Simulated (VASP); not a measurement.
A run of VASP 6.6.1 is set up as follows.

The input INCAR:

```
SYSTEM = Fe
  ALGO = Fast
  EDIFF = 1E-7
  ENCUT = 520
  GGA = PS
  ISIF = 2
  ISMEAR = 0
  LASPH = .True.
  LCHARG = .False.
  LREAL = .False.
  LWAVE = .False.
  NBANDS = 60
  NELM = 60
  PREC = Accurate
  SIGMA = 0.1
```

File KPOINTS:

```
k-points
0
Gamma
  9 9 9
  0 0 0
```

The input POSCAR:

```
Fe
1.0
    2.9294363487      1.6913108645      5.2814393601
   -2.9294363487      1.6913108645      5.2814393601
    0.0000000000     -3.3826217290      5.2814393601
Fe
12
Direct
    0.0207095060      0.6308351817      0.0207095060
    0.0207095060      0.0207095060      0.6308351817
    0.6308351817      0.0207095060      0.0207095060
    0.9792904940      0.3691648183      0.9792904940
    0.3691648183      0.9792904940      0.9792904940
    0.9792904940      0.9792904940      0.3691648183
    0.2332278523      0.6100785046      0.2332278523
    0.2332278523      0.2332278523      0.6100785046
    0.6100785046      0.2332278523      0.2332278523
    0.7667721477      0.3899214954      0.7667721477
    0.3899214954      0.7667721477      0.7667721477
    0.7667721477      0.7667721477      0.3899214954
```

Potentials or basis: VASP PAW PBE potentials, release 64 (Fe).

The run is started by

```sh
$ cat potpaw_PBE.64/Fe/POTCAR > POTCAR
$ mpirun -np 1 vasp_std > vasp.out
```

Question: Estimate the largest force.

Answer: 0.065 eV/Å.

Question: What does it give for the pressure?

Answer: -0.9 GPa.

Question: What does it give for the band gap on the k mesh?

Answer: Zero (bands 48 and 49 overlap by 0.31 eV).

Stress tensor (GPa, compression positive):
```
-0.82  0.00  0.00
 0.00 -0.82  0.00
 0.00  0.00 -1.19
```

Caveat: atoms lie so close that the PAW spheres overlap strongly, which falsifies energies and pressures; the PAW data sets were made with another functional, which shifts forces and pressure a little; the run has no spin polarisation. Spin polarisation is off, so any magnetic state and its effect on volume and gap are missing.

Cost: the PBEsol single point behind this (12 atoms in its input) took 23 min on one MPI rank of Intel Xeon Platinum 8488C (Sapphire Rapids). The host was shared with other jobs, which can slow a run.
